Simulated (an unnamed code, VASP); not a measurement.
Given: the input of a run of VASP 6.6.1 on Hf.

File POSCAR:

```
Hf
1.0
   -1.8050000000      1.8050000000      1.8050000000
    1.8050000000     -1.8050000000      1.8050000000
    1.8050000000      1.8050000000     -1.8050000000
Hf
1
Direct
    0.0000000000      0.0000000000      0.0000000000
```

File INCAR.step1:

```
PREC     = Accurate       # precision mode
ENCUT    = 520            # plane-wave cutoff, eV
EDIFF    = 1E-5           # SCF threshold, eV
ISMEAR   = -1             # smearing method
SIGMA    = 0.05           # smearing width, eV
LREAL    = False          # projectors in reciprocal space
LASPH    = True           # aspherical terms in the spheres
NELM     = 80             # most SCF steps
ALGO     = Normal         # electronic algorithm
ISIF     = 2              # what is computed and relaxed
LWAVE    = True           # write WAVECAR
LCHARG   = False          # write CHGCAR
NBANDS   = 11             # bands
GGA      = PE             # functional
```

The input INCAR.step2:

```
PREC     = Accurate       # precision mode
ENCUT    = 520            # plane-wave cutoff, eV
EDIFF    = 1E-6           # SCF threshold, eV
ISMEAR   = -1             # smearing method
SIGMA    = 0.05           # smearing width, eV
LREAL    = False          # projectors in reciprocal space
LASPH    = True           # aspherical terms in the spheres
NELM     = 80             # most SCF steps
ALGO     = Normal         # electronic algorithm
ISIF     = 2              # what is computed and relaxed
LWAVE    = False          # write WAVECAR
LCHARG   = False          # write CHGCAR
GGA      = PE             # functional
LHFCALC  = True           # exact exchange
HFSCREEN = 0.2079         # screening, 1/A
PRECFOCK = Normal       
NBANDS   = 11             # bands
ISTART   = 1
```

Contents of KPOINTS:

```
Automatic mesh
0
Gamma
  6 6 6
```

Potentials or basis: VASP PAW PBE potentials, release 64 (Hf_pv).

Command:

```sh
$ cat potpaw_PBE.64/Hf_pv/POTCAR > POTCAR
$ cp INCAR.step1 INCAR
$ mpirun -np 1 vasp_std > vasp.out
$ cp INCAR.step2 INCAR
$ mpirun -np 1 vasp_std > vasp.out
```

**Question.** Translate it to the unnamed code. Potentials there: unnamed-code PAW.

**Answer.** As run (the cutoff follows the program's own potentials):

The input input:

```
crystal:
  lattice:
    - [-1.805, 1.805, 1.805]
    - [1.805, -1.805, 1.805]
    - [1.805, 1.805, -1.805]
  atoms:
    - { symbol: Hf, position: [0.0, 0.0, 0.0] }
hamiltonian:
  xc: hse06
  pseudopotentials: { kind: paw }
kpoints:
  mp_grid: { grid: [6, 6, 6] }
scf:
  occupations: { method: fermi_dirac, width: 0.05 }
output:
  forces: true
  stress: true
  eigenvalues: true
```

Both were run:

|  | VASP | unnamed code | unnamed code less VASP |
| --- | --- | --- | --- |
| gap on the k mesh at the Fermi level (eV) | none | none | - |
| pressure (GPa) | -4.0 | -2.3 | +1.77 |

A gap of «none» marks a metal or a gap that the smearing closes. VASP's potentials hold 10 valence electrons a cell and the unnamed code's 26, so a difference there can come from the potentials and not from the codes.

The k mesh is coarse, so the values compare programs but aren't converged. Neither program's run includes spin-orbit coupling.

Cost of the runs:

- unnamed code: 22 s of wall time on 1 NVIDIA H100 GPU, with 2 threads of an AMD EPYC 7R13 (Zen 3).

Each time is that of a single run on a host shared with other jobs, which can slow it. A run may also have computed things that aren't shown. The unnamed code was a development build. These times show the scale of the cost.
